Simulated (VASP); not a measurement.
# Re (Pm-3m) in VASP: single point with PBE

Aim: the single point of Re with PBE.

Program: VASP 6.6.1. These are calculated values, not measurements. Logs are shortened: lines on timing, memory, paths and dates and some standing lists are left out, and cuts for length are marked.

### Step 1. The cell of the first run

The structure is cubic, space group Pm-3m (No. 221). The conventional cell has a = 2.579 Å, b = 2.579 Å, c = 2.579 Å, α = 90.00°, β = 90.00°, γ = 90.00°. Re (site symmetry m-3m) has 6 Re at 2.58 Å within 3.4 Å.

This isn't the form of Re at room conditions, which is hcp.

### Step 2. Single point, PBE

File INCAR:

```
SYSTEM = Re
PREC = Accurate ; ENCUT = 600
EDIFF = 1E-6 ; ISMEAR = -1
SIGMA = 0.05 ; LREAL = .FALSE.
LASPH = .TRUE. ; NELM = 120
ALGO = Normal ; ISIF = 2
LWAVE = .FALSE. ; LCHARG = .TRUE.
GGA = PE ; LELF = .TRUE.
LVHAR = .TRUE. ; NBANDS = 10
GGA_COMPAT = .FALSE.
```

File KPOINTS:

```
Automatic mesh
0
G
  17 17 17
  0 0 0
```

File POSCAR:

```
Re
1.0
    2.5785854698      0.0000000000      0.0000000000
    0.0000000000      2.5785854698      0.0000000000
    0.0000000000      0.0000000000      2.5785854698
Re
1
Direct
    0.0000000000      0.0000000000      0.0000000000
```

Potentials or basis: VASP PAW PBE potentials, release 64 (Re).

Run with:

```console
$ cat potpaw_PBE.64/Re/POTCAR > POTCAR
$ mpirun -np 1 vasp_std > vasp.out
```

OUTCAR:

```text
SYSTEM = Re
   PREC = Accurate
   ENCUT = 600
   EDIFF = 1E-6
   ISMEAR = -1
   LREAL = .FALSE.
   LASPH = .TRUE.
   NELM = 120
   ISIF = 2
   GGA = PE

 ion  position               nearest neighbor table
   1  0.000  0.000  0.000-

  LATTYP: Found a simple cubic cell.
 ALAT       =     2.5785854698

  Lattice vectors:

 A1 = (   2.5785854698,   0.0000000000,   0.0000000000)
 A2 = (   0.0000000000,   2.5785854698,   0.0000000000)
 A3 = (   0.0000000000,   0.0000000000,   2.5785854698)

Analysis of symmetry for initial positions (statically):
=====================================================================
 Subroutine PRICEL returns:
 Original cell was already a primitive cell.

 Routine SETGRP: Setting up the symmetry group for a
 simple cubic supercell.

 Subroutine GETGRP returns: Found 48 space group operations
 (whereof 48 operations were pure point group operations)
 out of a pool of 48 trial point group operations.

The static configuration has the point symmetry O_h .

Analysis of symmetry for dynamics (positions and initial velocities):
=====================================================================
 Subroutine PRICEL returns:
 Original cell was already a primitive cell.

 Routine SETGRP: Setting up the symmetry group for a
 simple cubic supercell.

 Subroutine GETGRP returns: Found 48 space group operations
 (whereof 48 operations were pure point group operations)
 out of a pool of 48 trial point group operations.

The dynamic configuration has the point symmetry O_h .

 Subroutine INISYM returns: Found 48 space group operations
 (whereof 48 operations are pure point group operations),
 and found     1 'primitive' translations

----------------------------------------------------------------------------------------

                                     Primitive cell

  volume of cell :      17.1453

  direct lattice vectors                    reciprocal lattice vectors
     2.578585470  0.000000000  0.000000000     0.387809523  0.000000000  0.000000000
     0.000000000  2.578585470  0.000000000     0.000000000  0.387809523  0.000000000
     0.000000000  0.000000000  2.578585470     0.000000000  0.000000000  0.387809523

  length of vectors
     2.578585470  2.578585470  2.578585470     0.387809523  0.387809523  0.387809523

  position of ions in fractional coordinates (direct lattice)
     0.000000000  0.000000000  0.000000000

  ion indices of the primitive-cell ions
   primitive index   ion index
                 1           1

----------------------------------------------------------------------------------------

 KPOINTS: Automatic mesh

Automatic generation of k-mesh.
 Grid dimensions read from file:
 generate k-points for:   17   17   17

 Generating k-lattice:

  Cartesian coordinates                     Fractional coordinates (reciprocal lattice)
     0.022812325  0.000000000  0.000000000     0.058823529  0.000000000  0.000000000
     0.000000000  0.022812325  0.000000000     0.000000000  0.058823529  0.000000000
     0.000000000  0.000000000  0.022812325     0.000000000  0.000000000  0.058823529

  Length of vectors
     0.022812325  0.022812325  0.022812325

  Shift w.r.t. Gamma in fractional coordinates (k-lattice)
     0.000000000  0.000000000  0.000000000

 Subroutine IBZKPT returns following result:
 ===========================================

 Found    165 irreducible k-points:

 Following reciprocal coordinates:
            Coordinates               Weight
  0.000000  0.000000  0.000000      1.000000
  0.058824  0.000000  0.000000      6.000000
  0.117647  0.000000  0.000000      6.000000
  0.176471  0.000000  0.000000      6.000000
  0.235294  0.000000  0.000000      6.000000
  0.294118  0.000000  0.000000      6.000000
[... 16 lines left out ...]
  0.411765  0.117647  0.000000     24.000000
  0.470588  0.117647  0.000000     24.000000
 [... further k-points ...]
   k-points           NKPTS =    165   k-points in BZ     NKDIM =    165   number of bands    NBANDS=     10
   number of dos      NEDOS =    301   number of ions     NIONS =      1
   total plane-waves  NPLWV =  13824
   dimension x,y,z NGX =    24 NGY =   24 NGZ =   24
   dimension x,y,z NGXF=    48 NGYF=   48 NGZF=   48
   ions per type =               1
   NGX,Y,Z   is equivalent  to a cutoff of  15.47, 15.47, 15.47 a.u.
   NGXF,Y,Z  is equivalent  to a cutoff of  30.95, 30.95, 30.95 a.u.
 SYSTEM =  Re
   PREC   = accura    normal or accurate (medium, high low for compatibility)
   ISTART =      0    job   : 0-new  1-cont  2-samecut
   ICHARG =      2    charge: 1-file 2-atom 10-const
   ISPIN  =      1    spin polarized calculation?
   LNONCOLLINEAR =      F non collinear calculations
   LSORBIT =      F    spin-orbit coupling
   LASPH  =      T    aspherical Exc in radial PAW
   ENCUT  =  600.0 eV  44.10 Ry    6.64 a.u.   5.15  5.15  5.15*2*pi/ulx,y,z
   NELM   =    120;   NELMIN=  2; NELMDL= -5     # of ELM steps
   EDIFF  = 0.1E-05   stopping-criterion for ELM
   LREAL  =      F    real-space projection
   EDIFFG = 0.1E-04   stopping-criterion for IOM
   NSW    =      0    number of steps for IOM
   IBRION =     -1    ionic relax: 0-MD 1-quasi-New 2-CG
   NFREE  =      0    steps in history (QN), initial steepest desc. (CG)
   ISIF   =      2    stress and relaxation
   ISYM   =      2    0-nonsym 1-usesym 2-fastsym
   POTIM  = 0.5000    time-step for ionic-motion
   TEBEG  =    0.0;   TEEND  =   0.0 temperature during run
   PSTRESS=    0.0 pullay stress
   NELECT =       7.0000    total number of electrons
   NUPDOWN=      -1.0000    fix difference up-down
   EMIN   =  10.00;   EMAX   =-10.00  energy-range for DOS
   EFERMI =   0.00;   METHOD = LEGACY
   ISMEAR =    -1;   SIGMA  =   0.05  broadening in eV -4-tet -1-fermi 0-gaus
   EFERMI_NEDOS =   21; number of points for ismear=-14 and -15
   IALGO  =     38    algorithm
   IMIX   =      4    mixing-type and parameters
     AMIX     =   0.40;   BMIX     =  1.00
     AMIX_MAG =   1.60;   BMIX_MAG =  1.00
  volume/ion in A,a.u.               =      17.15       115.70
  Fermi-wavevector in a.u.,A,eV,Ry     =   1.214486  2.295046 20.068282  1.474977
  Thomas-Fermi vector in A             =   2.349905
   LORBIT       =      0    0 simple, 1 ext, 2 COOP (PROOUT), +10 PAW based schemes
   GGA     = PE    functional components
   LHFCALC =     F    Hartree Fock is set to
   AEXX    =    0.0000 exact exchange contribution
   IVDW    =     0    specifies the selected vdW correction
   LEPSILON=     F    determine dielectric tensor
   LRPA    =     F    only Hartree local field effects (RPA)
 non-spin polarized calculation
  energy-cutoff  :      600.00
  volume of cell :       17.15
 maximum number of plane-waves:       588
 NGX is ok and might be reduce to    24

 number of electron       7.0000001 magnetization

 Free energy of the ion-electron system (eV)
  ---------------------------------------------------
  ext. energy  EPLUGINS =         0.00000000
  ---------------------------------------------------
  free energy    TOTEN  =       -11.08011463 eV

  energy without entropy =      -11.07184227  energy(sigma->0) =      -11.07597845

 E-fermi :   6.6769     XC(G=0): -12.7418

 val. band max:        6.6739216867   @ k =   0.4118   0.2941   0.0588
 cond. band min:       6.6814763025   @ k =   0.3529   0.1765   0.0588
 fundamental gap:      0.0075546159
 Fermi energy:         6.6768852573

 k-point     1 :       0.0000    0.0000    0.0000
  band No.  band energies     occupation
      1      -2.5477      2.00000
      2       1.3086      2.00000
      3       1.3086      2.00000
      4      10.0981      0.00000
      5      10.0981      0.00000
      6      10.0981      0.00000
      7      21.9366      0.00000
      8      21.9366      0.00000
      9      21.9366      0.00000
     10      27.9026      0.00000

 k-point     2 :       0.0588    0.0000    0.0000
  band No.  band energies     occupation
      1      -2.4331      2.00000
      2       1.3366      2.00000
      3       1.4287      2.00000
      4       9.9282      0.00000
      5       9.9282      0.00000
      6      10.1103      0.00000
      7      21.2545      0.00000
      8      22.1778      0.00000
      9      22.1778      0.00000
     10      28.4173      0.00000

 k-point     3 :       0.1176    0.0000    0.0000
  band No.  band energies     occupation
      1      -2.1089      2.00000
      2       1.4177      2.00000
      3       1.7893      2.00000
      4       9.4731      0.00000
      5       9.4732      0.00000
      6      10.1455      0.00000
      7      19.8088      0.00000
      8      22.8406      0.00000
      9      22.8406      0.00000
     10      28.2397      0.00000

 k-point     4 :       0.1765    0.0000    0.0000
  band No.  band energies     occupation
      1      -1.6276      2.00000
      2       1.5436      2.00000
      3       2.3827      2.00000
      4       8.8547      0.00000
      5       8.8547      0.00000
      6      10.1992      0.00000
      7      18.2433      0.00000
      8      23.7878      0.00000
      9      23.7878      0.00000
     10      26.5522      0.00000
[... 222 lines left out ...]
 k-point    22 :       0.3529    0.1176    0.0000
  band No.  band energies     occupation
      1       0.5264      2.00000
      2       2.4386      2.00000
      3       4.3632      2.00000
      4       7.1593      0.00013
      5       7.1698      0.00010
      6       9.8491      0.00000
      7      15.5046      0.00000
      8      23.1429      0.00000
      9      24.5248      0.00000
     10      28.1215      0.00000

 k-point    23 :       0.4118    0.1176    0.0000
  band No.  band energies     occupation
      1       0.9910      2.00000
      2       2.5955      2.00000
      3       4.2530      2.00000
      4       6.8095      0.13161
      5       7.5882      0.00000
      6       9.9046      0.00000
      7      15.0330      0.00000
      8      22.7284      0.00000
      9      25.0385      0.00000
     10      28.1813      0.00000

 k-point    24 :       0.4706    0.1176    0.0000
  band No.  band energies     occupation
      1       1.2698      2.00000
      2       2.7016      2.00000
      3       4.0658      2.00000
      4       6.6292      1.44384
      5       7.9045      0.00000
      6       9.9347      0.00000
      7      14.8827      0.00000
      8      22.4462      0.00000
      9      25.7054      0.00000
     10      26.7540      0.00000

 [... further k-points ...]

------------------------ aborting loop because EDIFF is reached ----------------------------------------

  FORCE on cell =-STRESS in cart. coord.  units (eV):
  Direction    XX          YY          ZZ          XY          YZ          ZX
  --------------------------------------------------------------------------------------
  -------------------------------------------------------------------------------------
  Total       -0.0991895     -0.0991895     -0.0991895      0.0000000      0.0000000     -0.0000000
  in kB       -9.2689748     -9.2689748     -9.2689748      0.0000000      0.0000000     -0.0000000
  external PRESSURE =      -9.2689748 kB  Pullay stress =       0.0000000 kB

 VOLUME and BASIS-vectors are now :
 -----------------------------------------------------------------------------
  energy-cutoff  :      600.00
  volume of cell :       17.15
      direct lattice vectors                 reciprocal lattice vectors
     2.578585470  0.000000000  0.000000000     0.387809523  0.000000000  0.000000000
     0.000000000  2.578585470  0.000000000     0.000000000  0.387809523  0.000000000
     0.000000000  0.000000000  2.578585470     0.000000000  0.000000000  0.387809523

 POSITION                                       TOTAL-FORCE (eV/Angst)
 -----------------------------------------------------------------------------------
      0.00000      0.00000      0.00000         0.000000      0.000000      0.000000
 -----------------------------------------------------------------------------------
    total drift:                               -0.000000      0.000000      0.000000

  FREE ENERGIE OF THE ION-ELECTRON SYSTEM (eV)
  ---------------------------------------------------
  free  energy   TOTEN  =       -11.0801146346 eV

  energy  without entropy=      -11.0718422710  energy(sigma->0) =      -11.07597845
```

It took 20 s on 1 thread of Intel Xeon (Emerald Rapids), shared host; peak memory 0.17 GiB.

Results:

- Free energy: -11.0801 eV
- Pressure: -0.9 GPa
- Band gap on the k mesh: zero (an odd number of electrons rules out a gap without spin polarisation)

Levels at points of the mesh, in eV from the Fermi level:
| k point | band 1 | band 2 | band 3 | band 4 | band 5 | band 6 | band 7 |
| --- | --- | --- | --- | --- | --- | --- | --- |
| (0.00, 0.00, 0.00) | -9.22 | -5.37 | -5.37 | 3.42 | 3.42 | 3.42 | 15.26 |

Caveat: spin-orbit coupling is left out, which moves the levels of the heavy elements.
